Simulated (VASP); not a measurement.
# Ti2RuC3 (Immm) in VASP: relaxation of cell and atoms with PBE

Aim: the relaxation of cell and atoms of Ti2RuC3 with PBE.

Program: VASP 6.6.1. These are calculated values, not measurements. Logs are shortened: lines on timing, memory, paths and dates and some standing lists are left out, and cuts for length are marked.

## (1) The cell of the first run

It takes space group Immm (No. 71, orthorhombic). The conventional cell has a = 3.089 Å, b = 4.340 Å, c = 8.976 Å, α = 90.00°, β = 90.00°, γ = 90.00°. Within 2.8 Å of Ti (site symmetry mm2) lie 6 C at 2.13 to 2.17 Å. Within 3.1 Å of Ru (site symmetry mmm) lie 6 C at 2.17 Å and 10 Ti at 2.98 to 3.06 Å and 2 Ru at 3.09 Å. C (site symmetry mm2) has 4 Ti at 2.13 to 2.17 Å and 2 Ru at 2.17 Å within 2.8 Å. C (site symmetry mmm) has 4 Ti at 2.16 Å and 2 Ru at 2.17 Å and 12 C at 2.97 to 3.09 Å within 3.1 Å.

## (2) Relaxation of cell and atoms, PBE

File INCAR:

```
PREC = Accurate ; ENCUT = 600
EDIFF = 1E-6 ; ISMEAR = 0
SIGMA = 0.1 ; LREAL = F
LASPH = T ; NELM = 100
ALGO = Fast ; ISIF = 3
LWAVE = F ; LCHARG = F
GGA = PE ; IBRION = 2
NSW = 100 ; EDIFFG = -0.01
```

File KPOINTS:

```
Automatic mesh
0
Gamma
  12 12 12
```

File POSCAR:

```
Ti2RuC3
1.0
   -1.5444637458      2.1698960951      4.4881993694
    1.5444637458     -2.1698960951      4.4881993694
    1.5444637458      2.1698960951     -4.4881993694
Ti Ru C
2 1 3
Direct
    0.3321087138      0.3321087138      0.0000000000
    0.6678912862      0.6678912862      0.0000000000
    0.0000000000      0.0000000000      0.0000000000
    0.1690888807      0.6690888807      0.5000000000
    0.8309111193      0.3309111193      0.5000000000
    0.5000000000      0.0000000000      0.5000000000
```

Potentials or basis: VASP PAW PBE potentials, release 64 (Ti_sv, Ru_pv, C).

Command:

```sh
$ cat potpaw_PBE.64/Ti_sv/POTCAR potpaw_PBE.64/Ru_pv/POTCAR potpaw_PBE.64/C/POTCAR > POTCAR
$ mpirun -np 1 vasp_std > vasp.out
```

OUTCAR:

```text
PREC = Accurate
   ENCUT = 600
   EDIFF = 1E-6
   ISMEAR = 0
   LREAL = F
   LASPH = T
   NELM = 100
   ISIF = 3
   GGA = PE
   IBRION = 2
   NSW = 100
   EDIFFG = -0.01

 ion  position               nearest neighbor table
   1  0.332  0.332  0.000-   4 2.13   4 2.13   6 2.16   6 2.16   5 2.17   5 2.17   3 2.98   3 3.06
                             3 3.06   3 3.06   3 3.06
   2  0.668  0.668  0.000-   5 2.13   5 2.13   6 2.16   6 2.16   4 2.17   4 2.17   3 2.98   3 3.06
                             3 3.06   3 3.06   3 3.06
   3  0.000  0.000  0.000-   4 2.17   5 2.17   4 2.17   5 2.17   6 2.17   6 2.17   2 2.98   1 2.98
                             1 3.06   2 3.06   2 3.06   1 3.06   2 3.06   1 3.06   2 3.06   1 3.06
   4  0.169  0.669  0.500-   1 2.13   1 2.13   3 2.17   3 2.17   2 2.17   2 2.17
   5  0.831  0.331  0.500-   2 2.13   2 2.13   3 2.17   3 2.17   1 2.17   1 2.17
   6  0.500  0.000  0.500-   2 2.16   1 2.16   2 2.16   1 2.16   3 2.17   3 2.17

  LATTYP: Found a body centered orthorhombic cell.
 ALAT       =     3.0889274916
 B/A-ratio  =     1.4049511366
 C/A-ratio  =     2.9059920517

  Lattice vectors:

 A1 = (  -1.5444637458,   2.1698960951,   4.4881993694)
 A2 = (   1.5444637458,  -2.1698960951,   4.4881993694)
 A3 = (   1.5444637458,   2.1698960951,  -4.4881993694)

Analysis of symmetry for initial positions (statically):
=====================================================================
 Subroutine PRICEL returns:
 Original cell was already a primitive cell.

 Routine SETGRP: Setting up the symmetry group for a
 body centered orthorhombic supercell.

 Subroutine GETGRP returns: Found  8 space group operations
 (whereof  8 operations were pure point group operations)
 out of a pool of  8 trial point group operations.

The static configuration has the point symmetry D_2h.

Analysis of symmetry for dynamics (positions and initial velocities):
=====================================================================
 Subroutine PRICEL returns:
 Original cell was already a primitive cell.

 Routine SETGRP: Setting up the symmetry group for a
 body centered orthorhombic supercell.

 Subroutine GETGRP returns: Found  8 space group operations
 (whereof  8 operations were pure point group operations)
 out of a pool of  8 trial point group operations.

The dynamic configuration has the point symmetry D_2h.

 Subroutine INISYM returns: Found  8 space group operations
 (whereof  8 operations are pure point group operations),
 and found     1 'primitive' translations

----------------------------------------------------------------------------------------

                                     Primitive cell

  volume of cell :      60.1657

  direct lattice vectors                    reciprocal lattice vectors
    -1.544463746  2.169896095  4.488199369     0.000000000  0.230425780  0.111403251
     1.544463746 -2.169896095  4.488199369     0.323736961  0.000000000  0.111403251
     1.544463746  2.169896095 -4.488199369     0.323736961  0.230425780  0.000000000

  length of vectors
     5.218979872  5.218979872  5.218979872     0.255942815  0.342368667  0.397368419

  position of ions in fractional coordinates (direct lattice)
     0.332108714  0.332108714  0.000000000
     0.667891286  0.667891286  0.000000000
     0.000000000  0.000000000  0.000000000
     0.169088881  0.669088881  0.500000000
     0.830911119  0.330911119  0.500000000
     0.500000000  0.000000000  0.500000000

  ion indices of the primitive-cell ions
   primitive index   ion index
                 1           1
                 2           2
                 3           3
                 4           4
                 5           5
                 6           6

----------------------------------------------------------------------------------------

 KPOINTS: Automatic mesh

Automatic generation of k-mesh.
 Grid dimensions read from file:
 generate k-points for:   12   12   12

 Generating k-lattice:

  Cartesian coordinates                     Fractional coordinates (reciprocal lattice)
     0.000000000  0.019202148  0.009283604     0.083333333  0.000000000 -0.000000000
     0.026978080  0.000000000  0.009283604     0.000000000  0.083333333 -0.000000000
     0.026978080  0.019202148  0.000000000     0.000000000  0.000000000  0.083333333

  Length of vectors
     0.021328568  0.028530722  0.033114035

  Shift w.r.t. Gamma in fractional coordinates (k-lattice)
     0.000000000  0.000000000  0.000000000

 Subroutine IBZKPT returns following result:
 ===========================================

 Found    280 irreducible k-points:

 Following reciprocal coordinates:
            Coordinates               Weight
  0.000000  0.000000  0.000000      1.000000
  0.083333  0.000000 -0.000000      4.000000
  0.166667  0.000000 -0.000000      4.000000
  0.250000 -0.000000  0.000000      4.000000
  0.333333  0.000000 -0.000000      4.000000
  0.416667  0.000000 -0.000000      4.000000
[... 16 lines left out ...]
  0.250000  0.166667  0.000000      8.000000
  0.333333  0.166667  0.000000      8.000000
 [... further k-points ...]
   k-points           NKPTS =    280   k-points in BZ     NKDIM =    280   number of bands    NBANDS=     30
   number of dos      NEDOS =    301   number of ions     NIONS =      6
   total plane-waves  NPLWV =  74088
   dimension x,y,z NGX =    42 NGY =   42 NGZ =   42
   dimension x,y,z NGXF=    84 NGYF=   84 NGZF=   84
   ions per type =               2   1   3
   NGX,Y,Z   is equivalent  to a cutoff of  13.38, 13.38, 13.38 a.u.
   NGXF,Y,Z  is equivalent  to a cutoff of  26.76, 26.76, 26.76 a.u.
 SYSTEM =  unknown system
   PREC   = accura    normal or accurate (medium, high low for compatibility)
   ISTART =      0    job   : 0-new  1-cont  2-samecut
   ICHARG =      2    charge: 1-file 2-atom 10-const
   ISPIN  =      1    spin polarized calculation?
   LNONCOLLINEAR =      F non collinear calculations
   LSORBIT =      F    spin-orbit coupling
   LASPH  =      T    aspherical Exc in radial PAW
   ENCUT  =  600.0 eV  44.10 Ry    6.64 a.u.  10.42 10.42 10.42*2*pi/ulx,y,z
   NELM   =    100;   NELMIN=  2; NELMDL= -5     # of ELM steps
   EDIFF  = 0.1E-05   stopping-criterion for ELM
   LREAL  =      F    real-space projection
   EDIFFG = -.1E-01   stopping-criterion for IOM
   NSW    =    100    number of steps for IOM
   IBRION =      2    ionic relax: 0-MD 1-quasi-New 2-CG
   NFREE  =      1    steps in history (QN), initial steepest desc. (CG)
   ISIF   =      3    stress and relaxation
   ISYM   =      2    0-nonsym 1-usesym 2-fastsym
   POTIM  = 0.5000    time-step for ionic-motion
   TEBEG  =    0.0;   TEEND  =   0.0 temperature during run
   PSTRESS=    0.0 pullay stress
   NELECT =      50.0000    total number of electrons
   NUPDOWN=      -1.0000    fix difference up-down
   EMIN   =  10.00;   EMAX   =-10.00  energy-range for DOS
   EFERMI =   0.00;   METHOD = LEGACY
   ISMEAR =     0;   SIGMA  =   0.10  broadening in eV -4-tet -1-fermi 0-gaus
   EFERMI_NEDOS =   21; number of points for ismear=-14 and -15
   IALGO  =     68    algorithm
   IMIX   =      4    mixing-type and parameters
     AMIX     =   0.40;   BMIX     =  1.00
     AMIX_MAG =   1.60;   BMIX_MAG =  1.00
  volume/ion in A,a.u.               =      10.03        67.67
  Fermi-wavevector in a.u.,A,eV,Ry     =   1.539153  2.908578 32.232109  2.368993
  Thomas-Fermi vector in A             =   2.645421
   LORBIT       =      0    0 simple, 1 ext, 2 COOP (PROOUT), +10 PAW based schemes
   GGA     = PE    functional components
   LHFCALC =     F    Hartree Fock is set to
   AEXX    =    0.0000 exact exchange contribution
   IVDW    =     0    specifies the selected vdW correction
   LEPSILON=     F    determine dielectric tensor
   LRPA    =     F    only Hartree local field effects (RPA)
 conjugate gradient relaxation of ions
 non-spin polarized calculation
 RMM-DIIS sequential band-by-band and
 Gauss-broadening in eV      SIGMA  =   0.10
  energy-cutoff  :      600.00
  volume of cell :       60.17
 maximum number of plane-waves:      2031
 NGX is ok and might be reduce to    42

--------------------------------------- Ionic step        1  -------------------------------------------

 number of electron      50.0000000 magnetization

 Free energy of the ion-electron system (eV)
  ---------------------------------------------------
  ext. energy  EPLUGINS =         0.00000000
  ---------------------------------------------------
  free energy    TOTEN  =       -54.19254821 eV

  energy without entropy =      -54.17206888  energy(sigma->0) =      -54.18230855

------------------------ aborting loop because EDIFF is reached ----------------------------------------

  FORCE on cell =-STRESS in cart. coord.  units (eV):
  Direction    XX          YY          ZZ          XY          YZ          ZX
  --------------------------------------------------------------------------------------
  -------------------------------------------------------------------------------------
  Total       -0.1555665     -0.1190596     -0.2285102     -0.0000000      0.0000000      0.0000000
  in kB       -4.1426472     -3.1704889     -6.0850943     -0.0000000      0.0000000      0.0000000
  external PRESSURE =      -4.4660768 kB  Pullay stress =       0.0000000 kB
[... 105 lines left out ...]
  energy  without entropy=      -54.1724474888  energy(sigma->0) =      -54.18263414

--------------------------------------- Ionic step        4  -------------------------------------------

 number of electron      50.0000000 magnetization

 Free energy of the ion-electron system (eV)
  ---------------------------------------------------
  ext. energy  EPLUGINS =         0.00000000
  ---------------------------------------------------
  free energy    TOTEN  =       -54.19292413 eV

  energy without entropy =      -54.17263409  energy(sigma->0) =      -54.18277911

 E-fermi :  10.6154     XC(G=0): -13.0844

 val. band max:       10.6143968023   @ k =   0.0833   0.4167  -0.0000
 cond. band min:      10.6175061449   @ k =   0.1667   0.5000   0.0833
 fundamental gap:      0.0031093426
 Fermi energy:        10.6154208023

 k-point     1 :       0.0000    0.0000    0.0000
  band No.  band energies     occupation
      1     -46.3771      2.00000
      2     -46.3086      2.00000
      3     -32.8868      2.00000
      4     -32.8743      2.00000
      5     -32.7380      2.00000
      6     -22.8067      2.00000
[... 781 lines left out ...]
     29      12.8611      0.00000
     30      13.3216      0.00000

 [... further k-points ...]

------------------------ aborting loop because EDIFF is reached ----------------------------------------

  FORCE on cell =-STRESS in cart. coord.  units (eV):
  Direction    XX          YY          ZZ          XY          YZ          ZX
  --------------------------------------------------------------------------------------
  -------------------------------------------------------------------------------------
  Total        0.0341130      0.0080343     -0.0032324      0.0000000      0.0000000      0.0000000
  in kB        0.9099299      0.2143067     -0.0862209      0.0000000      0.0000000      0.0000000
  external PRESSURE =       0.3460053 kB  Pullay stress =       0.0000000 kB
[... 21 lines left out ...]
  FREE ENERGIE OF THE ION-ELECTRON SYSTEM (eV)
  ---------------------------------------------------
  free  energy   TOTEN  =       -54.1929241346 eV

  energy  without entropy=      -54.1726340898  energy(sigma->0) =      -54.18277911

 reached required accuracy - stopping structural energy minimisation
```

Run time: 1.9 h. Hardware: 1 thread of Oxide Virtual Turin-like, shared host; peak memory 0.69 GiB.

What came out:

```yaml
Free_energy: -54.1929 eV
Relaxed_volume: 10.01 Å³/atom
Relaxed_cell: a = 5.214 Å, b = 5.214 Å, c = 5.214 Å, α = 145.55°, β = 130.82°, γ = 61.43°
Space_group_after_relaxing_to_0.1_Å: Immm (No. 71)
Energy_gained_by_relaxing: 0.1 meV/atom
Ionic_steps: 4
Pressure_after_relaxing: 0.0 GPa
Largest_force_after_relaxing: 0.006 eV/Å
Band_gap_on_the_k_mesh: zero (bands 25 and 26 overlap by 0.88 eV)
```

Forces in eV/Å, atoms in the order of the input:
```
Ti   0.000  0.000  0.006
Ti   0.000  0.000 -0.006
Ru   0.000  0.000  0.000
C    0.000  0.000 -0.006
C    0.000  0.000  0.006
C    0.000  0.000  0.000
```

Stress tensor (GPa, compression positive):
```
 0.09  0.00  0.00
 0.00  0.02  0.00
 0.00  0.00 -0.01
```

Step by step:
```tsv
step	energy change (eV)	largest force (eV/Å)	pressure (GPa)	volume (Å³)
1	0.0000	0.0421	-0.45	60.17
2	0.0000	0.0114	0.65	59.92
3	-0.0003	0.0256	0.17	60.04
4	-0.0004	0.0064	0.03	60.07
```

Final structure:
```cif
data_structure
_symmetry_space_group_name_H-M 'P 1'
_symmetry_Int_Tables_number 1
_cell_length_a 5.2139
_cell_length_b 5.2139
_cell_length_c 5.2139
_cell_angle_alpha 145.549
_cell_angle_beta 130.820
_cell_angle_gamma 61.426
_cell_volume 60.07
loop_
_atom_site_label
_atom_site_type_symbol
_atom_site_fract_x
_atom_site_fract_y
_atom_site_fract_z
_atom_site_occupancy
Ti1 Ti 0.33186 0.33186 0.00000 1
Ti2 Ti 0.66814 0.66814 0.00000 1
Ru1 Ru 0.00000 0.00000 0.00000 1
C1 C 0.16880 0.66879 0.50000 1
C2 C 0.83120 0.33120 0.50000 1
C3 C 0.50000 0.00000 0.50000 1
```

Levels at points of the mesh, in eV from the Fermi level:
| k point | band 23 | band 24 | band 25 | band 26 | band 27 | band 28 |
| --- | --- | --- | --- | --- | --- | --- |
| (0.00, 0.00, 0.00) | -1.00 | -0.19 | 0.27 | 0.72 | 0.82 | 1.02 |
| (0.50, 0.00, 0.00) | -2.30 | -1.54 | -0.19 | 0.50 | 0.98 | 1.70 |
| (0.00, 0.50, 0.00) | -0.88 | -0.87 | -0.57 | -0.33 | 1.00 | 1.05 |
| (0.50, 0.50, 0.00) | -3.08 | -0.23 | 0.03 | 0.38 | 1.97 | 2.00 |
| (0.50, 0.50, 0.50) | -1.88 | -1.03 | -0.56 | 0.20 | 0.83 | 1.28 |
